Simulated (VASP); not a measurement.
A run of VASP 6.6.1 is set up as follows.

The input INCAR:

```
PREC = Accurate ; ENCUT = 600
EDIFF = 1E-7 ; ISMEAR = 0
SIGMA = 0.2 ; LREAL = F
LASPH = T ; NELM = 120
ALGO = Normal ; ISIF = 3
LWAVE = F ; LCHARG = F
GGA = PE ; IBRION = 2
NSW = 36 ; EDIFFG = -0.08
GGA_COMPAT = F ; NELMIN = 4
```

The input KPOINTS:

```
regular mesh
0
Gamma
  4 4 4
```

File POSCAR:

```
Be3ZnSe
1.0
    4.0444051200      0.0000000000      0.0000000000
    0.0000000000      4.0444051200      0.0000000000
    0.0000000000      0.0000000000      4.0444051200
Be Zn Se
3 1 1
Direct
    0.5000000000      0.0000000000      0.0000000000
    0.0000000000      0.5000000000      0.0000000000
    0.0000000000      0.0000000000      0.5000000000
    0.5000000000      0.5000000000      0.5000000000
    0.0000000000      0.0000000000      0.0000000000
```

Potentials or basis: VASP PAW PBE potentials, release 64 (Be, Zn, Se).

Run with:

```sh
$ cat potpaw_PBE.64/Be/POTCAR potpaw_PBE.64/Zn/POTCAR potpaw_PBE.64/Se/POTCAR > POTCAR
$ mpirun -np 1 vasp_std > vasp.out
```

Task: Predict the relaxed volume.

Result: 16.17 Å³/atom.

Task: What does it give for the relaxed cell?

Result: a = 4.324 Å, b = 4.324 Å, c = 4.324 Å, α = 90.00°, β = 90.00°, γ = 90.00°.

Task: Estimate the band gap on the k mesh.

Result: Zero (bands 12 and 13 overlap by 2.81 eV).

Task: Estimate the space group after relaxing (to 0.1 Å).

Result: Pm-3m (No. 221).

Final structure:
```
CELL_PARAMETERS angstrom
4.32414 0.00000 0.00000
0.00000 4.32414 0.00000
0.00000 0.00000 4.32414
ATOMIC_POSITIONS crystal
Be 0.50000 0.00000 0.00000
Be 0.00000 0.50000 0.00000
Be 0.00000 0.00000 0.50000
Zn 0.50000 0.50000 0.50000
Se 0.00000 0.00000 0.00000
```

Caveat: the k points lie up to 0.36 Å⁻¹ apart in the final cell, too coarse for converged energies and pressures of a metal; the volume moved by over 15 % at a fixed basis, so the end points are rough.

Timing: a run of the PBE cell relaxation behind this (5 atoms in its input) took 16 s of wall time on one MPI rank of Intel Xeon 8481C. The host was shared with other jobs.
